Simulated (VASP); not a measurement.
# SnO2: relaxation of cell and atoms with PBE

SnO2:

```
CELL_PARAMETERS angstrom
-3.18517 -3.40073 3.44969
-3.24232 3.47285 -3.43179
3.26119 -3.46461 -3.44145
ATOMIC_POSITIONS crystal
Sn 0.76426 0.26538 0.00803
Sn 0.25788 0.75309 0.00594
Sn 0.00142 0.99508 0.50121
Sn 0.50936 0.49256 0.47750
O 0.99105 0.30546 0.80407
O 0.56016 0.74627 0.30404
O 0.49174 0.80442 0.81391
O 0.93504 0.74841 0.68706
O 0.05942 0.26954 0.30980
O 0.44655 0.25249 0.69870
O 0.48853 0.17718 0.19081
O 0.99459 0.69013 0.19893
```

| Quantity | Value |
| --- | --- |
| Program | VASP 6.6.1 |
| Task | relaxation of cell and atoms |
| Functional | PBE |
| Potentials or basis | VASP PAW PBE potentials, release 64 (Sn_d, O) |
| Cutoff | 600 eV |
| k mesh | 4 × 4 × 4 |
| Occupations | gaussian, width 0.1 eV |
| Spin | no spin polarisation |
| Dipole correction | no |
| Further INCAR settings | ALGO = Normal; EDIFF = 1e-07; IBRION = 2; EDIFFG = -0.025; NSW = 80; ISIF = 3 |

```
Relaxed volume                        : 12.60 Å³/atom
Relaxed cell                          : a = 5.818 Å, b = 5.817 Å, c = 5.816 Å, α = 108.09°, β = 108.10°, γ = 112.27°
Space group after relaxing (to 0.1 Å) : P4_2/mnm (No. 136)
Energy gained by relaxing             : 59.2 meV/atom
Ionic steps                           : 18
Pressure after relaxing               : 0.0 GPa
Largest force after relaxing          : 0.023 eV/Å
Band gap on the k mesh                : 0.64 eV
```

Forces on the atoms (eV/Å):
```
Sn   0.015  0.003  0.007
Sn   0.002  0.006 -0.011
Sn   0.004 -0.002  0.002
Sn  -0.011  0.001 -0.012
O    0.001 -0.001  0.009
O   -0.011 -0.007 -0.019
O    0.006  0.003  0.003
O   -0.003  0.001 -0.008
O   -0.004 -0.008  0.004
O   -0.004  0.000  0.005
O   -0.001  0.001  0.005
O    0.007  0.002  0.015
```

Step by step:
| step | energy change (eV) | largest force (eV/Å) | pressure (GPa) | volume (Å³) |
| --- | --- | --- | --- | --- |
| 1 | 0.0000 | 3.4963 | 2.72 | 151.63 |
| 2 | -0.3756 | 2.4891 | -4.76 | 156.36 |
| 3 | -0.5563 | 1.2284 | -3.07 | 154.55 |
| 4 | -0.6724 | 0.6781 | 1.57 | 150.22 |
| 5 | -0.6774 | 0.5390 | 0.70 | 150.92 |
| 6 | -0.6990 | 0.2708 | -0.31 | 151.50 |
| 7 | -0.6992 | 0.2384 | -0.24 | 151.46 |
| 8 | -0.7051 | 0.1139 | -0.01 | 151.21 |
| 9 | -0.7053 | 0.1540 | 0.03 | 151.17 |
| 10 | -0.7079 | 0.0732 | 0.09 | 151.12 |
| 11 | -0.7082 | 0.0769 | 0.12 | 151.10 |
| 12 | -0.7093 | 0.0466 | -0.09 | 151.30 |
| 13 | -0.7094 | 0.0551 | -0.18 | 151.38 |
| 14 | -0.7099 | 0.0373 | 0.09 | 151.17 |
| 15 | -0.7099 | 0.0374 | 0.09 | 151.17 |
| 16 | -0.7102 | 0.0286 | -0.02 | 151.25 |
| 17 | -0.7102 | 0.0318 | -0.04 | 151.26 |
| 18 | -0.7103 | 0.0227 | -0.01 | 151.24 |

Final structure:
```
Sn O
1.0
    -3.24204   -3.41605    3.41594
    -3.24156    3.41550   -3.41579
     3.24145   -3.41425   -3.41447
Sn O
4 8
Direct
  0.75021 0.25095 0.00073
  0.25019 0.74954 0.99941
  0.99972 0.99998 0.49995
  0.49992 0.49975 0.50004
  0.99902 0.30626 0.80605
  0.55622 0.74812 0.30489
  0.50049 0.80719 0.80640
  0.94343 0.74956 0.69307
  0.05643 0.25040 0.30688
  0.44324 0.25087 0.69456
  0.50012 0.19309 0.19402
  0.00102 0.69430 0.19401
```

Levels at points of the mesh, in eV from the valence-band top:
| k point | band 48 | band 49 | band 50 | band 51 | band 52 | band 53 | band 54 | band 55 | band 56 | band 57 |
| --- | --- | --- | --- | --- | --- | --- | --- | --- | --- | --- |
| (0.00, 0.00, 0.00) | -0.78 | -0.78 | -0.74 | -0.74 | 0.00 | 0.64 | 4.32 | 4.32 | 5.67 | 6.04 |
| (0.50, 0.00, 0.00) | -1.07 | -0.81 | -0.81 | -0.49 | -0.48 | 3.98 | 3.98 | 5.58 | 5.58 | 8.34 |
| (0.00, 0.50, 0.00) | -1.07 | -0.81 | -0.80 | -0.49 | -0.48 | 3.98 | 3.98 | 5.58 | 5.58 | 8.34 |
| (0.50, 0.50, 0.00) | -1.01 | -0.75 | -0.75 | -0.61 | -0.61 | 3.86 | 3.86 | 5.82 | 5.82 | 6.80 |
| (0.00, 0.00, 0.50) | -1.02 | -0.75 | -0.75 | -0.60 | -0.60 | 3.85 | 3.85 | 5.82 | 5.82 | 6.78 |
| (0.50, 0.00, 0.50) | -1.07 | -0.81 | -0.80 | -0.49 | -0.48 | 3.98 | 3.98 | 5.58 | 5.58 | 8.34 |
| (0.00, 0.50, 0.50) | -1.07 | -0.81 | -0.81 | -0.49 | -0.48 | 3.98 | 3.98 | 5.58 | 5.58 | 8.34 |
| (0.50, 0.50, 0.50) | -1.33 | -1.18 | -1.18 | -0.85 | -0.85 | 4.25 | 4.25 | 5.56 | 5.56 | 7.13 |

Run time: 63 min on 1 thread of AMD EPYC 9R45 96-Core Processor (Zen 5) (shared host), peak memory 0.5 GiB.

Caveat: semilocal functionals underestimate gaps, and a narrow one can read as zero; spin-orbit coupling is left out, which moves the levels of the heavy elements.
